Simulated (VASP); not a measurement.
# WC (P1) in VASP: notebook

Runs on WC. Level: LDA. Tasks: single point.

Program: VASP 6.6.1. These are calculated values, not measurements. Logs are shortened: lines on timing, memory, paths and dates and some standing lists are left out, and cuts for length are marked.

### 1 The cell of the first run

The typed cell holds 16 atoms: a = 5.811 Å, b = 5.229 Å, c = 5.822 Å, α = 90.00°, β = 90.00°, γ = 90.00°.

### 2 Single point, LDA

INCAR reads:

```
PREC = Accurate
ENCUT = 520
EDIFF = 1E-6
ISMEAR = -1
SIGMA = 0.36
LREAL = False
LASPH = True
NELM = 120
ALGO = Normal
ISIF = 2
LWAVE = False
LCHARG = True
LELF = True
LVHAR = True
NBANDS = 86
GGA_COMPAT = False
```

KPOINTS reads:

```
regular mesh
0
Gamma
  2 2 2
```

POSCAR reads:

```
WC
1.0
   -2.9055480000     -5.0325560000      0.0000000000
    4.5284210000     -2.6144850000      0.0000000000
    0.0000000000      0.0000000000      5.8222040000
W C
8 8
Direct
    0.6974016693      0.4185860867     -0.0180859345
    0.7574585132      0.4842818431      0.4400223695
    0.4702596172     -0.1060277103     -0.0754009993
    0.4703276268     -0.0217825385      0.4381845775
    0.2110220259      0.4592184837     -0.0905842530
    0.2431493979      0.4519196088      0.4383048069
    0.0091145185     -0.0485637994     -0.0571948355
   -0.0028169883     -0.0304929455      0.4685339092
    0.4894673564      0.6872971613      0.2321457647
    0.4682454681      0.5804693697      0.7155022394
    0.3077578217      0.1849662660      0.1575004929
    0.2272508105      0.1394720451      0.6737482919
   -0.0138959876      0.6357016145      0.1972620678
   -0.0978578907      0.6704476464      0.7177350708
    0.7638683227      0.1172276335      0.1591837043
    0.7040682815      0.0556273781      0.7226129486
```

Potentials or basis: VASP PAW LDA potentials, release 64 (W_sv, C).

On the command line:

```bash
$ cat potpaw_LDA.64/W_sv/POTCAR potpaw_LDA.64/C/POTCAR > POTCAR
$ mpirun -np 1 vasp_std > vasp.out
```

OUTCAR:

```text
PREC = Accurate
   ENCUT = 520
   EDIFF = 1E-6
   ISMEAR = -1
   LREAL = False
   LASPH = True
   NELM = 120
   ISIF = 2

 ion  position               nearest neighbor table
   1  0.697  0.419  0.982-  15 1.92  10 2.21  14 2.35   9 2.36  13 2.38  16 2.43   2 2.71  11 2.77
                             3 2.83   5 2.87   5 3.02   7 3.05   3 3.06   2 3.19   7 3.33
   2  0.757  0.484  0.440-  14 2.07  13 2.10   9 2.24  10 2.38  15 2.52   1 2.71   6 2.83   8 2.90
                             6 2.99   8 3.04   4 3.07   4 3.13   1 3.19
   3  0.470  0.894  0.925-  16 1.99  10 2.04   9 2.09  11 2.25  12 2.40  15 2.48   7 2.70   5 2.73
                             1 2.83   4 2.87   4 3.02   1 3.06   7 3.15   5 3.32
   4  0.470  0.978  0.438-   9 1.94  12 2.14  11 2.18  16 2.18  15 2.47  10 2.63   8 2.76   6 2.81
                             3 2.87   3 3.02   6 3.05   8 3.07   2 3.07   2 3.13
   5  0.211  0.459  0.909-  10 1.98  11 2.11  12 2.16  13 2.32  14 2.38   3 2.73   6 2.75   9 2.75
                             7 2.84   1 2.87   7 2.91   1 3.02   6 3.09   3 3.32
   6  0.243  0.452  0.438-  12 2.13  11 2.18  10 2.18   9 2.24  13 2.26   5 2.75   4 2.81   2 2.83
                             8 2.90   2 2.99   4 3.05   8 3.07   5 3.09
   7  0.009  0.951  0.943-  14 2.06  15 2.09  13 2.22  12 2.24  16 2.25  11 2.46   3 2.70   8 2.76
                             5 2.84   5 2.91   1 3.05   8 3.06   3 3.15   1 3.33
   8  0.997  0.970  0.469-  12 2.00  14 2.20  16 2.30  13 2.35  15 2.38   4 2.76   7 2.76   2 2.90
                             6 2.90   2 3.04   7 3.06   6 3.07   4 3.07
   9  0.489  0.687  0.232-   4 1.94   3 2.09   6 2.24   2 2.24   1 2.36   5 2.75
  10  0.468  0.580  0.716-   5 1.98   3 2.04   6 2.18   1 2.21   2 2.38   4 2.63
  11  0.308  0.185  0.158-   5 2.11   4 2.18   6 2.18   3 2.25   7 2.46   1 2.77
  12  0.227  0.139  0.674-   8 2.00   6 2.13   4 2.14   5 2.16   7 2.24   3 2.40
  13  0.986  0.636  0.197-   2 2.10   7 2.22   6 2.26   5 2.32   8 2.35   1 2.38
  14  0.902  0.670  0.718-   7 2.06   2 2.07   8 2.20   1 2.35   5 2.38
  15  0.764  0.117  0.159-   1 1.92   7 2.09   8 2.38   4 2.47   3 2.48   2 2.52
  16  0.704  0.056  0.723-   3 1.99   4 2.18   7 2.25   8 2.30   1 2.43

  LATTYP: Found a simple orthorhombic cell.
 ALAT       =     5.2289701250
 B/A-ratio  =     1.1113269349
 C/A-ratio  =     1.1134513797

  Lattice vectors:

 A1 = (  -4.5284210000,   2.6144850000,   0.0000000000)
 A2 = (  -2.9055480000,  -5.0325560000,   0.0000000000)
 A3 = (   0.0000000000,   0.0000000000,   5.8222040000)

Analysis of symmetry for initial positions (statically):
=====================================================================
 Subroutine PRICEL returns:
 Original cell was already a primitive cell.

 Routine SETGRP: Setting up the symmetry group for a
 simple orthorhombic supercell.

 Subroutine GETGRP returns: Found  1 space group operations
 (whereof  1 operations were pure point group operations)
 out of a pool of  8 trial point group operations.

The static configuration has the point symmetry C_1 .

[... 139 lines left out ...]
   EFERMI_NEDOS =   21; number of points for ismear=-14 and -15
   IALGO  =     38    algorithm
   IMIX   =      4    mixing-type and parameters
     AMIX     =   0.40;   BMIX     =  1.00
     AMIX_MAG =   1.60;   BMIX_MAG =  1.00
  volume/ion in A,a.u.               =      11.06        74.62
  Fermi-wavevector in a.u.,A,eV,Ry     =   1.528534  2.888511 31.788877  2.336417
  Thomas-Fermi vector in A             =   2.636280
   LORBIT       =      0    0 simple, 1 ext, 2 COOP (PROOUT), +10 PAW based schemes
   GGA     = CA    functional components
   LHFCALC =     F    Hartree Fock is set to
   AEXX    =    0.0000 exact exchange contribution
   IVDW    =     0    specifies the selected vdW correction
   LEPSILON=     F    determine dielectric tensor
   LRPA    =     F    only Hartree local field effects (RPA)
 non-spin polarized calculation
  energy-cutoff  :      520.00
  volume of cell :      176.91
 maximum number of plane-waves:      4790
 NGX is ok and might be reduce to    48
   NGX = 21   NGY = 19   NGZ = 21

 number of electron     144.0000000 magnetization

 Free energy of the ion-electron system (eV)
  ---------------------------------------------------
  ext. energy  EPLUGINS =         0.00000000
  ---------------------------------------------------
  free energy    TOTEN  =      -187.84769989 eV

  energy without entropy =     -185.20933154  energy(sigma->0) =     -186.52851571

 E-fermi :  10.5916     XC(G=0): -13.5863

 val. band max:       10.5380352774   @ k =   0.5000   0.0000   0.0000
 cond. band min:      10.6246437993   @ k =   0.0000   0.5000   0.0000
 fundamental gap:      0.0866085219
 Fermi energy:        10.5916315591

 k-point     1 :       0.0000    0.0000    0.0000
  band No.  band energies     occupation
      1     -63.4507      2.00000
      2     -63.3702      2.00000
      3     -63.3095      2.00000
      4     -63.2779      2.00000
      5     -63.2622      2.00000
      6     -63.2240      2.00000
[... 685 lines left out ...]
     83      13.5981      0.00047
     84      13.6831      0.00037
 [bands above 84 left out]

------------------------ aborting loop because EDIFF is reached ----------------------------------------

  FORCE on cell =-STRESS in cart. coord.  units (eV):
  Direction    XX          YY          ZZ          XY          YZ          ZX
  --------------------------------------------------------------------------------------
  -------------------------------------------------------------------------------------
  Total       -6.7644713     -5.9539423    -11.2426110      1.8996527      0.5198656      0.4311893
  in kB      -61.2608278    -53.9204648   -101.8160361     17.2037537      4.7080394      3.9049633
  external PRESSURE =     -72.3324429 kB  Pullay stress =       0.0000000 kB

 VOLUME and BASIS-vectors are now :
 -----------------------------------------------------------------------------
  energy-cutoff  :      520.00
  volume of cell :      176.91
      direct lattice vectors                 reciprocal lattice vectors
    -2.905548000 -5.032556000  0.000000000    -0.086042296 -0.149029634  0.000000000
     4.528421000 -2.614485000  0.000000000     0.165620639 -0.095621135  0.000000000
     0.000000000  0.000000000  5.822204000     0.000000000  0.000000000  0.171756263

 POSITION                                       TOTAL-FORCE (eV/Angst)
 -----------------------------------------------------------------------------------
     -0.13080     -4.60410      5.71690         1.834293     -2.348122     -4.015899
     -0.00780     -5.07810      2.56190         0.058874      2.644183      1.556801
      2.68192     -4.70388      5.38320         3.639024     -3.619472      3.137741
      3.06322     -4.92449      2.55120        -0.449595     -2.586605     -0.003258
      1.46640     -2.26260      5.29480        -0.259252      1.864981      3.561501
      1.34000     -2.40520      2.55190         1.684528     -0.821686     -1.763213
[... 8 lines left out ...]
     -1.68860     -4.15070      0.92680        -1.632970      0.788353      4.058478
     -1.79380     -3.68870      4.20720         1.134439     -3.160052     -1.688769
 -----------------------------------------------------------------------------------
    total drift:                               -0.000874     -0.001060     -0.000046

  FREE ENERGIE OF THE ION-ELECTRON SYSTEM (eV)
  ---------------------------------------------------
  free  energy   TOTEN  =      -187.8476998884 eV

  energy  without entropy=     -185.2093315371  energy(sigma->0) =     -186.52851571
```

OSZICAR:

```text
N       E                     dE             d eps       ncg     rms          rms(c)
DAV:   1     0.189665714329E+04    0.18967E+04   -0.78525E+04  1376   0.189E+03
DAV:   2    -0.215407211704E+02   -0.19182E+04   -0.18618E+04  1376   0.609E+02
DAV:   3    -0.202532461721E+03   -0.18099E+03   -0.17163E+03  1624   0.165E+02
DAV:   4    -0.212030245954E+03   -0.94978E+01   -0.91927E+01  1664   0.323E+01
DAV:   5    -0.212313376859E+03   -0.28313E+00   -0.28058E+00  1688   0.548E+00    0.862E+01
DAV:   6    -0.189964320669E+03    0.22349E+02   -0.17071E+02  1754   0.408E+01    0.264E+01
DAV:   7    -0.188441382746E+03    0.15229E+01   -0.19723E+01  1712   0.178E+01    0.166E+01
DAV:   8    -0.188165854952E+03    0.27553E+00   -0.54267E+00  1720   0.120E+01    0.644E+00
DAV:   9    -0.187852017927E+03    0.31384E+00   -0.14076E+00  1760   0.585E+00    0.123E+00
DAV:  10    -0.187849502195E+03    0.25157E-02   -0.15650E-01  1672   0.211E+00    0.494E-01
DAV:  11    -0.187848340520E+03    0.11617E-02   -0.21880E-02  1728   0.911E-01    0.288E-01
DAV:  12    -0.187847813192E+03    0.52733E-03   -0.30946E-03  1680   0.339E-01    0.141E-01
DAV:  13    -0.187847711110E+03    0.10208E-03   -0.74697E-04  1728   0.171E-01    0.465E-02
DAV:  14    -0.187847702372E+03    0.87381E-05   -0.16499E-04  1744   0.893E-02    0.241E-02
DAV:  15    -0.187847699758E+03    0.26142E-05   -0.30433E-05  1712   0.333E-02    0.122E-02
DAV:  16    -0.187847699888E+03   -0.13071E-06   -0.97904E-06  1560   0.164E-02
   1 F= -.18784770E+03 E0= -.18652852E+03  d E =-.263837E+01
```

stdout:

```text
POSCAR found type information on POSCAR W C
 POSCAR found :  2 types and      16 ions
 scaLAPACK will be used
 LDA part: xc-table for (Slater(with rela. corr.)+CA(PZ))
 , standard interpolation
 POSCAR, INCAR and KPOINTS ok, starting setup
 FFT: planning ... GRIDC
 FFT: planning ... GRID_SOFT
 FFT: planning ... GRID
 WAVECAR not read
 entering main loop
```

Run time: 3.9 min. Hardware: 1 thread of Intel Xeon 8259CL, shared host; peak memory 0.28 GiB.

Results:

* Free energy: -187.8477 eV
* Pressure: -7.2 GPa
* Largest force: 6.016 eV/Å
* Band gap on the k mesh: zero (bands 72 and 73 overlap by 0.34 eV)

Forces on the atoms (eV/Å):
```
W    1.834 -2.348 -4.016
W    0.059  2.644  1.557
W    3.639 -3.619  3.138
W   -0.450 -2.587 -0.003
W   -0.259  1.865  3.562
W    1.685 -0.822 -1.763
W    1.936  2.313  0.567
W    0.854  3.847 -3.293
C   -4.427  1.464 -1.383
C   -0.147 -0.841 -2.337
C   -0.011  1.848  0.433
C   -0.840  0.396  1.290
C   -0.305 -0.600  0.126
C   -3.071 -1.190 -0.247
C   -1.633  0.788  4.058
C    1.134 -3.160 -1.689
```

Caveat: the k points lie up to 0.60 Å⁻¹ apart; the atoms stand as in a frame of molecular dynamics; so wide a smearing shifts energies and pressures; spin-orbit coupling is left out, which moves the levels of the heavy elements; forces of over 1 eV/Å act on the atoms, so gaps and moduli don't describe the material at rest.

### 3 Single point, LDA

This run uses another cell than the first one, of 11.29 Å³/atom.

INCAR reads:

```
PREC = Accurate ; ENCUT = 520
EDIFF = 1E-6 ; ISMEAR = -1
SIGMA = 0.36 ; LREAL = False
LASPH = True ; NELM = 120
ALGO = Normal ; ISIF = 2
LWAVE = False ; LCHARG = False
NBANDS = 86 ; GGA_COMPAT = False
```

KPOINTS reads:

```
Automatic mesh
0
Gamma
  2 2 2
```

POSCAR reads:

```
WC
1.0
   -2.9872640000     -5.1740930000      0.0000000000
    4.4808960000     -2.5870460000      0.0000000000
    0.0000000000      0.0000000000      5.8424990000
W C
8 8
Direct
    0.7511630130      0.5184726954     -0.0329995777
    0.7629460478      0.4659160272      0.4494309712
    0.4994451141      0.0084747357     -0.0310654739
    0.4820396240     -0.0293067245      0.4773128759
    0.2222825899      0.4977836528      0.0059392394
    0.2358157126      0.5044624533      0.5143347051
   -0.0105531123      0.0350990220     -0.0162259335
    0.0249524666     -0.0554711368      0.4691999091
    0.4743577747      0.6324699130      0.1991613520
    0.4491174205      0.6463065204      0.7754558452
    0.2517808690      0.1383285678      0.2386649959
    0.1975012238      0.1696955912      0.7590245202
   -0.0409520702      0.6362043116      0.2015404710
   -0.0457935206      0.6491341608      0.7033462907
    0.7514113007      0.1159732178      0.2394352143
    0.7043403128      0.1439780035      0.7148139863
```

Potentials or basis: VASP PAW LDA potentials, release 64 (W_sv, C).

On the command line:

```bash
$ cat potpaw_LDA.64/W_sv/POTCAR potpaw_LDA.64/C/POTCAR > POTCAR
$ mpirun -np 1 vasp_std > vasp.out
```

Wall time 4.3 min (1 thread of Intel Xeon 8259CL, shared host); peak memory 0.28 GiB.

It converged, with:

* Free energy: -189.5819 eV
* Pressure: -15.5 GPa
* Largest force: 6.009 eV/Å
* Band gap on the k mesh: zero (bands 72 and 73 overlap by 0.32 eV)

Forces on the atoms (eV/Å):
```
W   -0.407  5.048 -1.657
W    1.395  3.297  1.864
W   -0.902  2.663  1.896
W   -0.323 -1.476 -0.528
W   -1.538 -0.034 -2.063
W   -3.252  0.459 -2.137
W   -3.215  4.108  0.525
W    5.662  1.898  0.672
C    0.434 -2.543  3.084
C    1.013 -2.275 -2.249
C    0.820 -0.583 -0.455
C   -0.631 -3.107 -2.394
C    0.394 -3.447  2.412
C   -0.745 -1.668  0.859
C    1.309 -0.008  0.211
C   -0.014 -2.331 -0.041
```

Stress tensor (GPa, compression positive):
```
-17.38   1.16   1.67
  1.16 -11.99   3.20
  1.67   3.20 -17.00
```

Levels at points of the mesh, in eV from the Fermi level:
```csv
k point,band 68,band 69,band 70,band 71,band 72,band 73,band 74,band 75,band 76,band 77
"(0.00, 0.00, 0.00)",-0.89,-0.75,-0.55,-0.42,0.18,0.38,0.48,0.61,1.00,1.52
"(0.50, 0.00, 0.00)",-1.33,-1.01,-0.73,-0.18,-0.13,0.13,0.30,0.61,1.04,1.45
"(0.00, 0.50, 0.00)",-1.41,-1.29,-0.58,-0.25,0.07,0.76,0.96,1.23,1.33,1.42
"(0.50, 0.50, 0.00)",-1.78,-1.41,-1.14,-1.06,-0.54,0.43,0.58,1.21,1.33,1.45
"(0.00, 0.00, 0.50)",-1.32,-0.98,-0.68,-0.54,-0.17,0.22,0.59,0.87,1.30,1.47
"(0.50, 0.00, 0.50)",-1.32,-1.05,-0.89,-0.78,-0.43,-0.14,0.12,0.44,0.60,1.62
"(0.00, 0.50, 0.50)",-1.34,-1.13,-1.03,-0.93,-0.82,0.27,0.52,0.58,1.01,1.66
"(0.50, 0.50, 0.50)",-1.67,-1.37,-1.14,-1.02,-0.69,0.44,0.81,0.96,1.38,1.51
```

Caveat: the k points lie up to 0.61 Å⁻¹ apart; so wide a smearing shifts energies and pressures; spin-orbit coupling is left out, which moves the levels of the heavy elements; forces of over 1 eV/Å act on the atoms, so gaps and moduli don't describe the material at rest.

[end of part 1 of 2]
